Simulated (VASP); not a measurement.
# CdI2 (P-3m1) in VASP: further runs, part 2 of 3

VASP 6.6.1.

### 3 Single point, PBE

This run uses another cell than the first one, of 34.95 Å³/atom.

INCAR

```
ALGO = Normal ; EDIFF = 1E-6
ENCUT = 500 ; GGA = PE
GGA_COMPAT = F ; ISIF = 2
ISMEAR = -1 ; LASPH = T
LCHARG = T ; LELF = T
LREAL = F ; LVHAR = T
LWAVE = F ; NBANDS = 20
NELM = 120 ; PREC = Accurate
SIGMA = 0.01
```

KPOINTS

```
k-points
0
Gamma
  5 5 3
```

POSCAR

```
CdI2
1.0
    4.2155159203      0.0000000000      0.0000000000
   -2.1077579601      3.6507440621      0.0000000000
    0.0000000000      0.0000000000      6.8129650559
Cd I
1 2
Direct
    0.0000000000      0.0000000000      0.0000000000
    0.3333333333      0.6666666667      0.2492000000
    0.6666666667      0.3333333333      0.7508000000
```

Potentials or basis: VASP PAW PBE potentials, release 64 (Cd, I).

Command:

```console
cat potpaw_PBE.64/Cd/POTCAR potpaw_PBE.64/I/POTCAR > POTCAR
mpirun -np 1 vasp_std > vasp.out
```

Run time: 20 s. Hardware: 1 thread of AMD EPYC 7R13 (Zen 3), shared host; peak memory 0.19 GiB.

It converged, with:

- Free energy: -5.4472 eV
- Pressure: 2.8 GPa
- Largest force: 0.259 eV/Å
- Band gap on the k mesh: 2.45 eV (least direct gap 2.69 eV)

Forces on the atoms (eV/Å):
```
Cd   0.000  0.000  0.000
I    0.000  0.000  0.259
I    0.000  0.000 -0.259
```

Levels at points of the mesh, in eV from the valence-band top:
| k point | band 10 | band 11 | band 12 | band 13 | band 14 | band 15 | band 16 | band 17 |
| --- | --- | --- | --- | --- | --- | --- | --- | --- |
| (0.00, 0.00, 0.00) | -0.29 | -0.13 | -0.13 | -0.11 | 2.58 | 4.47 | 6.36 | 6.36 |

Caveat: spin-orbit coupling is left out, which moves the levels of the heavy elements; this functional lacks dispersion, which binds layers or chains, so the pressure and a relaxed spacing across them are unreliable. A hybrid or GW would open this gap; PBE tends to underestimate it.

### 4 Single point, PBE

This run uses another cell than the first one, of 36.02 Å³/atom.

INCAR

```
PREC = Accurate
ENCUT = 500
EDIFF = 1E-6
ISMEAR = -1
SIGMA = 0.01
LREAL = False
LASPH = True
NELM = 120
ALGO = Normal
ISIF = 2
LWAVE = False
LCHARG = False
GGA = PE
NBANDS = 20
GGA_COMPAT = False
```

KPOINTS

```
regular mesh
0
Gamma
  5 5 3
```

POSCAR

```
CdI2
1.0
    4.2580997714      0.0000000000      0.0000000000
   -2.1290498857      3.6876227608      0.0000000000
    0.0000000000      0.0000000000      6.8817875428
Cd I
1 2
Direct
    0.0000000000      0.0000000000      0.0000000000
    0.3333333333      0.6666666667      0.2492000000
    0.6666666667      0.3333333333      0.7508000000
```

Potentials or basis: VASP PAW PBE potentials, release 64 (Cd, I).

Command:

```console
cat potpaw_PBE.64/Cd/POTCAR potpaw_PBE.64/I/POTCAR > POTCAR
mpirun -np 1 vasp_std > vasp.out
```

OUTCAR:

```text
PREC = Accurate
   ENCUT = 500
   EDIFF = 1E-6
   ISMEAR = -1
   LREAL = False
   LASPH = True
   NELM = 120
   ISIF = 2
   GGA = PE

 ion  position               nearest neighbor table
   1  0.000  0.000  0.000-   2 3.00   3 3.00   3 3.00   2 3.00   3 3.00   2 3.00
   2  0.333  0.667  0.249-   1 3.00   1 3.00   1 3.00
   3  0.667  0.333  0.751-   1 3.00   1 3.00   1 3.00

  LATTYP: Found a hexagonal cell.
 ALAT       =     4.2580997714
 C/A-ratio  =     1.6161639962

  Lattice vectors:

 A1 = (   4.2580997714,   0.0000000000,   0.0000000000)
 A2 = (  -2.1290498857,   3.6876227608,   0.0000000000)
 A3 = (   0.0000000000,   0.0000000000,   6.8817875428)

Analysis of symmetry for initial positions (statically):
=====================================================================
 Subroutine PRICEL returns:
 Original cell was already a primitive cell.

 Routine SETGRP: Setting up the symmetry group for a
 hexagonal supercell.

 Subroutine GETGRP returns: Found 12 space group operations
 (whereof 12 operations were pure point group operations)
 out of a pool of 24 trial point group operations.

The static configuration has the point symmetry D_3d.

Analysis of symmetry for dynamics (positions and initial velocities):
=====================================================================
 Subroutine PRICEL returns:
 Original cell was already a primitive cell.

 Routine SETGRP: Setting up the symmetry group for a
 hexagonal supercell.

 Subroutine GETGRP returns: Found 12 space group operations
 (whereof 12 operations were pure point group operations)
 out of a pool of 24 trial point group operations.

The dynamic configuration has the point symmetry D_3d.

 Subroutine INISYM returns: Found 12 space group operations
 (whereof 12 operations are pure point group operations),
 and found     1 'primitive' translations

----------------------------------------------------------------------------------------

                                     Primitive cell

  volume of cell :     108.0597

  direct lattice vectors                    reciprocal lattice vectors
     4.258099771  0.000000000  0.000000000     0.234846540  0.135588706  0.000000000
    -2.129049886  3.687622761  0.000000000     0.000000000  0.271177413  0.000000000
     0.000000000  0.000000000  6.881787543     0.000000000  0.000000000  0.145311083

  length of vectors
     4.258099771  4.258099933  6.881787543     0.271177423  0.271177413  0.145311083

  position of ions in fractional coordinates (direct lattice)
     0.000000000  0.000000000  0.000000000
     0.333333333  0.666666667  0.249200000
     0.666666667  0.333333333  0.750800000

  ion indices of the primitive-cell ions
   primitive index   ion index
                 1           1
                 2           2
                 3           3

----------------------------------------------------------------------------------------

 KPOINTS: regular mesh

Automatic generation of k-mesh.
 Grid dimensions read from file:
 generate k-points for:    5    5    3

 Generating k-lattice:

  Cartesian coordinates                     Fractional coordinates (reciprocal lattice)
     0.046969308  0.027117741  0.000000000     0.200000000  0.000000000  0.000000000
     0.000000000  0.054235483  0.000000000     0.000000000  0.200000000  0.000000000
     0.000000000  0.000000000  0.048437028     0.000000000  0.000000000  0.333333333

  Length of vectors
     0.054235485  0.054235483  0.048437028

  Shift w.r.t. Gamma in fractional coordinates (k-lattice)
     0.000000000  0.000000000  0.000000000

 Subroutine IBZKPT returns following result:
 ===========================================

 Found     12 irreducible k-points:

 Following reciprocal coordinates:
            Coordinates               Weight
  0.000000  0.000000  0.000000      1.000000
  0.200000  0.000000  0.000000      6.000000
  0.400000  0.000000  0.000000      6.000000
  0.200000  0.200000  0.000000      6.000000
  0.400000  0.200000  0.000000      6.000000
  0.000000  0.000000  0.333333      2.000000
  0.200000  0.000000  0.333333      6.000000
  0.000000  0.200000  0.333333      6.000000
  0.400000  0.000000  0.333333      6.000000
  0.000000  0.400000  0.333333      6.000000
  0.200000  0.200000  0.333333     12.000000
  0.400000  0.200000  0.333333     12.000000
   k-points           NKPTS =     12   k-points in BZ     NKDIM =     12   number of bands    NBANDS=     20
   number of dos      NEDOS =    301   number of ions     NIONS =      3
   total plane-waves  NPLWV =  51200
   dimension x,y,z NGX =    32 NGY =   32 NGZ =   50
   dimension x,y,z NGXF=    64 NGYF=   64 NGZF=  100
   ions per type =               1   2
   NGX,Y,Z   is equivalent  to a cutoff of  12.49, 12.49, 12.08 a.u.
   NGXF,Y,Z  is equivalent  to a cutoff of  24.99, 24.99, 24.16 a.u.
 SYSTEM =  unknown system
   PREC   = accura    normal or accurate (medium, high low for compatibility)
   ISTART =      0    job   : 0-new  1-cont  2-samecut
   ICHARG =      2    charge: 1-file 2-atom 10-const
   ISPIN  =      1    spin polarized calculation?
   LNONCOLLINEAR =      F non collinear calculations
   LSORBIT =      F    spin-orbit coupling
   LASPH  =      T    aspherical Exc in radial PAW
   ENCUT  =  500.0 eV  36.75 Ry    6.06 a.u.   7.76  7.76 12.55*2*pi/ulx,y,z
   NELM   =    120;   NELMIN=  2; NELMDL= -5     # of ELM steps
   EDIFF  = 0.1E-05   stopping-criterion for ELM
   LREAL  =      F    real-space projection
   EDIFFG = 0.1E-04   stopping-criterion for IOM
   NSW    =      0    number of steps for IOM
   IBRION =     -1    ionic relax: 0-MD 1-quasi-New 2-CG
   NFREE  =      0    steps in history (QN), initial steepest desc. (CG)
   ISIF   =      2    stress and relaxation
   ISYM   =      2    0-nonsym 1-usesym 2-fastsym
   POTIM  = 0.5000    time-step for ionic-motion
   TEBEG  =    0.0;   TEEND  =   0.0 temperature during run
   PSTRESS=    0.0 pullay stress
   NELECT =      26.0000    total number of electrons
   NUPDOWN=      -1.0000    fix difference up-down
   EMIN   =  10.00;   EMAX   =-10.00  energy-range for DOS
   EFERMI =   0.00;   METHOD = LEGACY
   ISMEAR =    -1;   SIGMA  =   0.01  broadening in eV -4-tet -1-fermi 0-gaus
   EFERMI_NEDOS =   21; number of points for ismear=-14 and -15
   IALGO  =     38    algorithm
   IMIX   =      4    mixing-type and parameters
     AMIX     =   0.40;   BMIX     =  1.00
     AMIX_MAG =   1.60;   BMIX_MAG =  1.00
  volume/ion in A,a.u.               =      36.02       243.07
  Fermi-wavevector in a.u.,A,eV,Ry     =   1.018227  1.924171 14.106342  1.036787
  Thomas-Fermi vector in A             =   2.151673
   LORBIT       =      0    0 simple, 1 ext, 2 COOP (PROOUT), +10 PAW based schemes
   GGA     = PE    functional components
   LHFCALC =     F    Hartree Fock is set to
   AEXX    =    0.0000 exact exchange contribution
   IVDW    =     0    specifies the selected vdW correction
   LEPSILON=     F    determine dielectric tensor
   LRPA    =     F    only Hartree local field effects (RPA)
 non-spin polarized calculation
  energy-cutoff  :      500.00
  volume of cell :      108.06
 maximum number of plane-waves:      2756
 NGX is ok and might be reduce to    32

 number of electron      25.9999998 magnetization

 Free energy of the ion-electron system (eV)
  ---------------------------------------------------
  ext. energy  EPLUGINS =         0.00000000
  ---------------------------------------------------
  free energy    TOTEN  =        -5.49172284 eV

  energy without entropy =       -5.49172284  energy(sigma->0) =       -5.49172284

 E-fermi :   2.1194     XC(G=0):  -8.5249

 val. band max:        1.8990483100   @ k =   0.2000   0.0000   0.0000
 cond. band min:       4.3169468360   @ k =   0.0000   0.4000   0.3333
 fundamental gap:      2.4178985261
 Fermi energy:         2.1194185046

 k-point     1 :       0.0000    0.0000    0.0000
  band No.  band energies     occupation
      1     -10.1492      2.00000
      2      -9.4558      2.00000
      3      -5.6481      2.00000
      4      -5.6481      2.00000
      5      -5.5334      2.00000
      6      -5.4535      2.00000
[... 12 lines left out ...]
     19      10.9815      0.00000
[... 237 lines left out ...]
      4      -5.5082      2.00000
      5      -5.4354      2.00000
      6      -5.4140      2.00000
[... 12 lines left out ...]
     19      10.5802      0.00000
     20      11.4807      0.00000

------------------------ aborting loop because EDIFF is reached ----------------------------------------

  FORCE on cell =-STRESS in cart. coord.  units (eV):
  Direction    XX          YY          ZZ          XY          YZ          ZX
  --------------------------------------------------------------------------------------
  -------------------------------------------------------------------------------------
  Total        1.1057432      1.1057433      1.0967913     -0.0000000     -0.0000000      0.0000000
  in kB       16.3946176     16.3946192     16.2618886     -0.0000000     -0.0000000      0.0000000
  external PRESSURE =      16.3503751 kB  Pullay stress =       0.0000000 kB

 VOLUME and BASIS-vectors are now :
 -----------------------------------------------------------------------------
  energy-cutoff  :      500.00
  volume of cell :      108.06
      direct lattice vectors                 reciprocal lattice vectors
     4.258099771  0.000000000  0.000000000     0.234846540  0.135588706  0.000000000
    -2.129049886  3.687622761  0.000000000     0.000000000  0.271177413  0.000000000
     0.000000000  0.000000000  6.881787543     0.000000000  0.000000000  0.145311083

 POSITION                                       TOTAL-FORCE (eV/Angst)
 -----------------------------------------------------------------------------------
      0.00000      0.00000      0.00000         0.000000      0.000000      0.000000
     -0.00000      2.45842      1.71494        -0.000000      0.000000      0.084381
      2.12905      1.22921      5.16685         0.000000     -0.000000     -0.084381
 -----------------------------------------------------------------------------------
    total drift:                                0.000000     -0.000000      0.000000

  FREE ENERGIE OF THE ION-ELECTRON SYSTEM (eV)
  ---------------------------------------------------
  free  energy   TOTEN  =        -5.4917228366 eV

  energy  without entropy=       -5.4917228365  energy(sigma->0) =       -5.49172284
```

It took 17 s on 1 thread of AMD EPYC 7R13 (Zen 3), shared host; peak memory 0.19 GiB.

What came out:

```yaml
Free_energy: -5.4917 eV
Pressure: 1.6 GPa
Largest_force: 0.084 eV/Å
Band_gap_on_the_k_mesh: 2.42 eV (least direct gap 2.57 eV)
```

Forces on the atoms (eV/Å):
```
Cd   0.000  0.000  0.000
I    0.000  0.000  0.084
I    0.000  0.000 -0.084
```

Caveat: spin-orbit coupling is left out, which moves the levels of the heavy elements; this functional lacks dispersion, which binds layers or chains, so the pressure and a relaxed spacing across them are unreliable. A k mesh can miss the band edges.

(Part 2 of 3 ends here.)
